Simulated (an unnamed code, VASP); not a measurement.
# CdP2C: VASP beside the unnamed code

The input POSCAR:

```
CdP2C
1.0
    3.3048441637      0.0000000000      0.0000000000
    0.0000000000      3.3048441637      0.0000000000
    0.0000000000      0.0000000000      5.9718372581
Cd P C
1 2 1
Direct
    0.0000000000      0.0000000000      0.0000000000
    0.0000000000      0.5000000000      0.3265445761
    0.5000000000      0.0000000000      0.6734554239
    0.5000000000      0.5000000000      0.5000000000
```

Contents of INCAR.step1:

```
  PREC = Accurate
  ENCUT = 520
  EDIFF = 1E-5
  ISMEAR = -1
  SIGMA = 0.02
  LREAL = False
  LASPH = True
  NELM = 120
  ALGO = Normal
  ISIF = 2
  LWAVE = True
  LCHARG = False
  GGA = PE
  NBANDS = 25
  GGA_COMPAT = False
```

Contents of INCAR.step2:

```
  PREC = Accurate
  ENCUT = 520
  EDIFF = 1E-6
  ISMEAR = -1
  SIGMA = 0.02
  LREAL = False
  LASPH = True
  NELM = 120
  ALGO = Normal
  ISIF = 2
  LWAVE = False
  LCHARG = False
  GGA = PE
  LHFCALC = True
  AEXX = 0.5
  HFSCREEN = 0.1
  PRECFOCK = Normal
  ISTART = 1
  NBANDS = 25
  GGA_COMPAT = False
```

File KPOINTS:

```
Automatic mesh
0
Gamma
  4 4 2
```

Input for the unnamed code:

```yaml
crystal:
  lattice:
    - [3.3048441637, 0.0, 0.0]
    - [0.0, 3.3048441637, 0.0]
    - [0.0, 0.0, 5.9718372581]
  atoms:
    - { symbol: Cd, position: [0.0, 0.0, 0.0] }
    - { symbol: P, position: [0.0, 0.5, 0.3265445761] }
    - { symbol: C, position: [0.5, 0.5, 0.5] }
    - { symbol: P, position: [0.5, 0.0, 0.6734554239] }
kpoints:
  mp_grid: { grid: [4, 4, 2] }
hamiltonian:
  xc: { exchange: pbe, correlation: pbe, exx: { coeff: 0.5, omega: 0.1 } }
scf:
  occupations: { method: fermi_dirac, width: 0.02 }
  n_extra_bands: 5
output:
  forces: true
  stress: true
  eigenvalues: true
```

Alike in both runs: task single point; functional PBE-based screened hybrid with a share of 0.5 of exact exchange and HFSCREEN = 0.1; k mesh 4 × 4 × 2; occupations fermi-dirac, width 0.02 eV; no spin polarisation.

```csv
,VASP,unnamed code
version,VASP 6.6.1,unnamed code
potentials or method,"VASP PAW PBE potentials, release 64 (Cd_sv_GW, P, C)",plane waves
plane-wave cutoff (eV),520,420
valence electrons in the cell,34,34
```

|  | VASP | unnamed code | unnamed code less VASP |
| --- | --- | --- | --- |
| rms of the force components (eV/Å) | 0.411 | 0.391 | -0.0198 |

VASP's potentials were made for PBE, not for PBE-based screened hybrid. The unnamed code's warnings: filled band counts differ across k points, stress exchange threshold loose, stress scf threshold loose.

The k mesh is coarse, so the values compare programs but aren't converged.

Time and hardware:

|  | VASP | unnamed code |
| --- | --- | --- |
| wall time | not given | 19 s |
| run on | 1 core | 4 threads |
| processor | AMD EPYC 7R43 (Zen 3) | Arm Neoverse N1 |
| launch command | `mpirun -np 1 vasp_std > vasp.out` | `dft run input.yaml --threads 4 --pin off --max-ram 3686MiB --backend cpu --events-out ev --progress --plain --runs-dir out` |

Each time is that of a single run on a host shared with other jobs, which can slow it. A run may also have computed things that aren't shown. The unnamed code was a development build. These times show the scale of the cost.
